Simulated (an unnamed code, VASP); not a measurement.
**As: VASP beside the unnamed code**

The input POSCAR:

```
As
1.0
    1.8250000000     -5.5000000000      0.0000000000
    1.8250000000      5.5000000000      0.0000000000
    0.0000000000      0.0000000000      4.4700000000
As
4
Direct
    0.1100000000      0.8900000000      0.0600000000
    0.6100000000      0.3900000000      0.4400000000
    0.8900000000      0.1100000000      0.9400000000
    0.3900000000      0.6100000000      0.5600000000
```

Contents of INCAR.step1:

```
ALGO = Normal ; EDIFF = 1E-4
ENCUT = 520 ; GGA = PE
ISMEAR = 0 ; LASPH = T
LCHARG = F ; LREAL = F
LWAVE = T ; NBANDS = 18
NELM = 60 ; PREC = Accurate
SIGMA = 0.1
```

File INCAR.step2:

```
ALGO = Normal ; EDIFF = 1E-7
ENCUT = 520 ; ISIF = 2
ISMEAR = 0 ; ISTART = 1
IVDW = 12 ; LASPH = T
LCHARG = F ; LMIXTAU = T
LREAL = F ; LWAVE = F
METAGGA = R2SCAN ; NBANDS = 18
NELM = 60 ; PREC = Accurate
SIGMA = 0.1 ; VDW_A1 = 0.49484001
VDW_A2 = 5.73083694 ; VDW_S6 = 1.0
VDW_S8 = 0.78981345
```

File KPOINTS:

```
k-points
0
Gamma
  6 6 4
```

Input for the unnamed code:

```yaml
crystal:
  lattice:
    - [1.825, -5.5, 0.0]
    - [1.825, 5.5, 0.0]
    - [0.0, 0.0, 4.47]
  atoms:
    - { symbol: As, position: [0.11, 0.89, 0.06] }
    - { symbol: As, position: [0.61, 0.39, 0.44] }
    - { symbol: As, position: [0.89, 0.11, 0.94] }
    - { symbol: As, position: [0.39, 0.61, 0.56] }
basis:
  ecutwfc: 500
kpoints:
  mp_grid: { grid: [6, 6, 4] }
hamiltonian:
  xc: r2scan
  dispersion: d3bj
scf:
  occupations: { method: gaussian, width: 0.1 }
output:
  forces: true
  stress: true
  eigenvalues: true
```

Alike in both runs: task single point; functional r2SCAN; dispersion D3(BJ); k mesh 6 × 6 × 4; occupations gaussian, width 0.1 eV; no spin polarisation.

|  | VASP | unnamed code |
| --- | --- | --- |
| version | VASP 6.6.1 | unnamed code |
| potentials or method | VASP PAW PBE potentials, release 64 (As) | scalar-relativistic, plane waves, PAW |
| plane-wave cutoff (eV) | 520 | 500 |
| valence electrons in the cell | 20 | 60 |

```tsv
	VASP	unnamed code	unnamed code less VASP
gap on the k mesh at the Fermi level (eV)	0.29	0.28	-0.003
least direct gap on the mesh (eV)	0.29	0.28	-0.003
pressure (GPa)	0.1	-0.1	-0.12
traceless stress, the component that is largest in VASP (GPa)	1.23	1.26	+0.032
rms of the force components (eV/Å)	0.195	0.216	+0.0207
```

VASP's potentials were made for PBE, not for r2SCAN. Atom by atom the forces differ by 0.022 eV/Å (rms over components). VASP's potentials hold 20 valence electrons a cell and the unnamed code's 60, so a difference there can come from the potentials and not from the codes. The unnamed code's warnings: dispersion damping borrowed.

How long it took:

|  | VASP | unnamed code |
| --- | --- | --- |
| wall time | not given | 2.6 s |
| run on | 1 core | 4 threads |
| processor | Intel Xeon 6975P-C (Granite Rapids) | Intel Xeon Platinum 8488C (Sapphire Rapids) |
| launch command | `mpirun -np 1 vasp_std > vasp.out` | `dft run input.yaml --threads 4 --pin off --max-ram 10240MiB --backend cpu --events-out ev --progress --plain --runs-dir out` |

Each time is that of a single run on a shared host, so it is rough. A time includes anything else that the run computed. The unnamed code was a development build. These times show the scale of the cost.
